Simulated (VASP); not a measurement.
# CmSi2 (I4/mmm) in VASP: notebook

The runs below take CmSi2 through single point, with PBE.

All numbers are computed with VASP 6.6.1; they aren't measurements. Logs are shortened: lines on timing, memory, paths and dates and some standing lists are left out, and cuts for length are marked.

## 1. The cell of the first run

It takes space group I4/mmm (No. 139, tetragonal). The conventional cell has a = 3.389 Å, b = 3.389 Å, c = 10.130 Å, α = 90.00°, β = 90.00°, γ = 90.00°. Within 3.9 Å of Cm (site symmetry 4/mmm) lie 10 Si at 2.99 to 3.17 Å and 4 Cm at 3.39 Å. Within 3.4 Å of Si (site symmetry 4mm) lie 8 Si at 2.57 to 3.39 Å and 5 Cm at 2.99 to 3.17 Å.

## 2. Single point, PBE, collinear spin (19.39 Å³/atom)

Input file INCAR:

```
SYSTEM = CmSi2
ALGO = Normal
EDIFF = 1E-6
ENCUT = 500
GGA = PE
GGA_COMPAT = .False.
ISIF = 2
ISMEAR = 0
ISPIN = 2
LASPH = .True.
LCHARG = .False.
LMAXMIX = 6
LORBIT = 11
LREAL = .False.
LWAVE = .False.
MAGMOM = 7.48 0 0
NBANDS = 24
NELM = 200
PREC = Accurate
SIGMA = 0.05
```

Input file KPOINTS:

```
k-points
0
Gamma
  8 8 8
  0 0 0
```

Input file POSCAR:

```
CmSi2
1.0
   -1.6946429260      1.6946429260      5.0648989448
    1.6946429260     -1.6946429260      5.0648989448
    1.6946429260      1.6946429260     -5.0648989448
Cm Si
1 2
Direct
    0.0000000000      0.0000000000      0.0000000000
    0.2955221359      0.2955221359      0.0000000000
    0.7044778641      0.7044778641      0.0000000000
```

Potentials or basis: VASP PAW PBE potentials, release 64 (Cm, Si).

Launch:

```console
> cat potpaw_PBE.64/Cm/POTCAR potpaw_PBE.64/Si/POTCAR > POTCAR
> mpirun -np 1 vasp_std > vasp.out
```

OUTCAR:

```text
SYSTEM = CmSi2
   EDIFF = 1E-6
   ENCUT = 500
   GGA = PE
   ISIF = 2
   ISMEAR = 0
   ISPIN = 2
   LASPH = .True.
   LORBIT = 11
   LREAL = .False.
   NELM = 200
   PREC = Accurate

 ion  position               nearest neighbor table
   1  0.000  0.000  0.000-   2 2.99   3 2.99   3 3.17   2 3.17   3 3.17   3 3.17   3 3.17   2 3.17
                             2 3.17   2 3.17
   2  0.296  0.296  0.000-   3 2.57   3 2.57   3 2.57   3 2.57   1 2.99   1 3.17   1 3.17   1 3.17
                             1 3.17
   3  0.704  0.704  0.000-   2 2.57   2 2.57   2 2.57   2 2.57   1 2.99   1 3.17   1 3.17   1 3.17
                             1 3.17

  LATTYP: Found a body centered tetragonal cell.
 ALAT       =     3.3892858520
 C/A-ratio  =     2.9887705941

  Lattice vectors:

 A1 = (  -1.6946429260,   1.6946429260,   5.0648989448)
 A2 = (   1.6946429260,  -1.6946429260,   5.0648989448)
 A3 = (   1.6946429260,   1.6946429260,  -5.0648989448)

Analysis of symmetry for initial positions (statically):
=====================================================================
 Subroutine PRICEL returns:
 Original cell was already a primitive cell.

 Routine SETGRP: Setting up the symmetry group for a
 body centered tetragonal supercell.

 Subroutine GETGRP returns: Found 16 space group operations
 (whereof 16 operations were pure point group operations)
 out of a pool of 16 trial point group operations.

The static configuration has the point symmetry D_4h.

Analysis of symmetry for dynamics (positions and initial velocities):
=====================================================================
 Subroutine PRICEL returns:
 Original cell was already a primitive cell.

 Routine SETGRP: Setting up the symmetry group for a
 body centered tetragonal supercell.

 Subroutine GETGRP returns: Found 16 space group operations
 (whereof 16 operations were pure point group operations)
 out of a pool of 16 trial point group operations.

The dynamic configuration has the point symmetry D_4h.

Analysis of structural, dynamic, and magnetic symmetry:
=====================================================================
 Subroutine PRICEL returns:
 Original cell was already a primitive cell.

 Routine SETGRP: Setting up the symmetry group for a
 body centered tetragonal supercell.

 Subroutine GETGRP returns: Found 16 space group operations
 (whereof 16 operations were pure point group operations)
 out of a pool of 16 trial point group operations.

The overall configuration has the point symmetry D_4h.

 Subroutine INISYM returns: Found 16 space group operations
[... 127 lines left out ...]
   IVDW    =     0    specifies the selected vdW correction
   LEPSILON=     F    determine dielectric tensor
   LRPA    =     F    only Hartree local field effects (RPA)
 spin polarized calculation
 Gauss-broadening in eV      SIGMA  =   0.05
  energy-cutoff  :      500.00
  volume of cell :       58.18
 maximum number of plane-waves:      1496
 NGX is ok and might be reduce to    42
   NGX = 21   NGY = 21   NGZ = 21

 number of electron      26.0000001 magnetization       7.2892157

 Free energy of the ion-electron system (eV)
  ---------------------------------------------------
  ext. energy  EPLUGINS =         0.00000000
  ---------------------------------------------------
  free energy    TOTEN  =       -29.37765015 eV

  energy without entropy =      -29.37662182  energy(sigma->0) =      -29.37713598

 E-fermi :   9.8671     XC(G=0): -11.1683

 val. band max:        9.8214251276   @ k =  -0.3750   0.5000   0.3750
 cond. band min:       9.8889990258   @ k =  -0.2500  -0.2500   0.2500
 fundamental gap:      0.0675738982
 Fermi energy:         9.8671305900

 spin component 1

 k-point     1 :       0.0000    0.0000    0.0000
  band No.  band energies     occupation
      1     -42.1026      1.00000
      2     -12.0145      1.00000
      3     -11.5744      1.00000
      4     -11.5744      1.00000
      5      -2.0922      1.00000
      6       5.5192      1.00000
[... 637 lines left out ...]
     23      16.6410      0.00000
     24      17.8661      0.00000

 [... further k-points ...]

 spin component 2

 k-point     1 :       0.0000    0.0000    0.0000
  band No.  band energies     occupation
      1     -38.3961      1.00000
      2      -9.3956      1.00000
      3      -8.7454      1.00000
      4      -8.7454      1.00000
      5      -2.0195      1.00000
      6       5.8758      1.00000
[... 637 lines left out ...]
     23      17.4241      0.00000
     24      18.9513      0.00000

 [... further k-points ...]

------------------------ aborting loop because EDIFF is reached ----------------------------------------

  FORCE on cell =-STRESS in cart. coord.  units (eV):
  Direction    XX          YY          ZZ          XY          YZ          ZX
  --------------------------------------------------------------------------------------
  -------------------------------------------------------------------------------------
  Total       -0.0715076     -0.0715076     -0.3678734      0.0000000      0.0000000      0.0000000
  in kB       -1.9691359     -1.9691359    -10.1302866      0.0000000      0.0000000      0.0000000
  external PRESSURE =      -4.6895194 kB  Pullay stress =       0.0000000 kB

 VOLUME and BASIS-vectors are now :
 -----------------------------------------------------------------------------
  energy-cutoff  :      500.00
  volume of cell :       58.18
      direct lattice vectors                 reciprocal lattice vectors
    -1.694642926  1.694642926  5.064898945     0.000000000  0.295047406  0.098718653
     1.694642926 -1.694642926  5.064898945     0.295047406  0.000000000  0.098718653
     1.694642926  1.694642926 -5.064898945     0.295047406  0.295047406  0.000000000

 POSITION                                       TOTAL-FORCE (eV/Angst)
 -----------------------------------------------------------------------------------
      0.00000      0.00000      0.00000         0.000000      0.000000      0.000000
      0.00000      0.00000      2.99358         0.000000      0.000000     -0.010417
      0.00000      0.00000      7.13622        -0.000000     -0.000000      0.010417
 -----------------------------------------------------------------------------------
    total drift:                               -0.000000      0.000000     -0.000000

  FREE ENERGIE OF THE ION-ELECTRON SYSTEM (eV)
  ---------------------------------------------------
  free  energy   TOTEN  =       -29.3776501496 eV

  energy  without entropy=      -29.3766218171  energy(sigma->0) =      -29.37713598

 total charge

# of ion       s       p       d       f       tot
--------------------------------------------------
    1        2.179   6.238   0.897   6.976  16.291
    2        0.788   0.824   0.000   0.000   1.612
    3        0.788   0.824   0.000   0.000   1.612
--------------------------------------------------
tot          3.755   7.887   0.897   6.976  19.515

 magnetization (x)

# of ion       s       p       d       f       tot
--------------------------------------------------
    1        0.043  -0.064   0.339   6.568   6.886
    2       -0.006  -0.022   0.000   0.000  -0.028
    3       -0.006  -0.022   0.000   0.000  -0.028
--------------------------------------------------
tot          0.032  -0.107   0.339   6.568   6.831
```

OSZICAR:

```text
N       E                     dE             d eps       ncg     rms          rms(c)
DAV:   1     0.158068591722E+03    0.15807E+03   -0.10585E+04  5688   0.123E+03
DAV:   2    -0.731127903166E+01   -0.16538E+03   -0.15390E+03  6280   0.263E+02
[... 30 lines left out ...]
DAV:  33    -0.293776631205E+02    0.26769E-03   -0.61954E-04  7792   0.285E-01    0.282E-01
DAV:  34    -0.293776554797E+02    0.76408E-05   -0.12918E-04  9816   0.729E-02    0.216E-01
DAV:  35    -0.293776569244E+02   -0.14447E-05   -0.11255E-05  8568   0.348E-02    0.157E-01
DAV:  36    -0.293776510004E+02    0.59240E-05   -0.14644E-05  8952   0.466E-02    0.100E-01
DAV:  37    -0.293776497916E+02    0.12088E-05   -0.40200E-06  7608   0.166E-02    0.698E-02
DAV:  38    -0.293776501496E+02   -0.35795E-06   -0.95382E-07  3912   0.105E-02
   1 F= -.29377650E+02 E0= -.29377136E+02  d E =-.102833E-02  mag=     7.2896
```

stdout:

```text
POSCAR found type information on POSCAR CmSi
 POSCAR found :  2 types and       3 ions
 scaLAPACK will be used
 LDA part: xc-table for (Slater+PW92), standard interpolation
 POSCAR, INCAR and KPOINTS ok, starting setup
 FFT: planning ... GRIDC
 FFT: planning ... GRID_SOFT
 FFT: planning ... GRID
 WAVECAR not read
 entering main loop
```

It took 11 min on 1 thread of AMD EPYC 9R45 (Zen 5), shared host; peak memory 0.39 GiB.

Results:

```yaml
Free_energy: -29.3777 eV
Pressure: -0.5 GPa
Largest_force: 0.010 eV/Å
Net_moment: 7.29 μB per cell
Site_moments: Cm +6.89; Si -0.03 μB
Valence_electrons_inside_the_program's_atomic_spheres: Cm 16.29; Si 1.61
```

Forces on the atoms (eV/Å):
```
Cm   0.000  0.000  0.000
Si   0.000  0.000 -0.010
Si   0.000  0.000  0.010
```

Stress tensor (GPa, compression positive):
```
-0.20  0.00  0.00
 0.00 -0.20  0.00
 0.00  0.00 -1.01
```

Levels at points of the mesh, in eV from the Fermi level:
Spin up:
```csv
k point,band 13,band 14,band 15,band 16,band 17,band 18,band 19,band 20,band 21,band 22
"(0.00, 0.00, 0.00)",-2.59,-2.59,-1.26,-1.26,-1.11,2.04,3.20,4.46,5.80,6.00
"(0.50, 0.00, 0.00)",-2.59,-2.51,-1.79,-1.21,0.84,2.40,2.95,3.65,4.46,4.58
"(0.50, 0.50, 0.00)",-2.72,-2.53,-2.41,-2.36,-1.42,1.25,1.91,2.86,3.09,6.87
"(0.50, 0.50, 0.50)",-2.60,-1.42,-1.40,-0.22,-0.22,2.01,2.11,2.52,2.52,4.33
```
Spin down:
```tsv
k point	band 6	band 7	band 8	band 9	band 10	band 11	band 12	band 13
(0.00, 0.00, 0.00)	-3.99	-3.39	-1.11	-1.11	0.43	0.48	0.83	0.97
(0.50, 0.00, 0.00)	-8.20	-3.35	-1.99	0.26	0.62	0.64	0.71	1.00
(0.50, 0.50, 0.00)	-5.89	-5.48	-4.90	-2.74	-0.67	-0.36	0.67	1.02
(0.50, 0.50, 0.50)	-6.79	-0.83	-0.83	-0.68	-0.10	0.24	0.75	1.01
```

Caveat: the magnetic or orbital state may not be the lowest; spin-orbit coupling is left out, which moves the levels of the heavy elements.

[end of part 1 of 2]
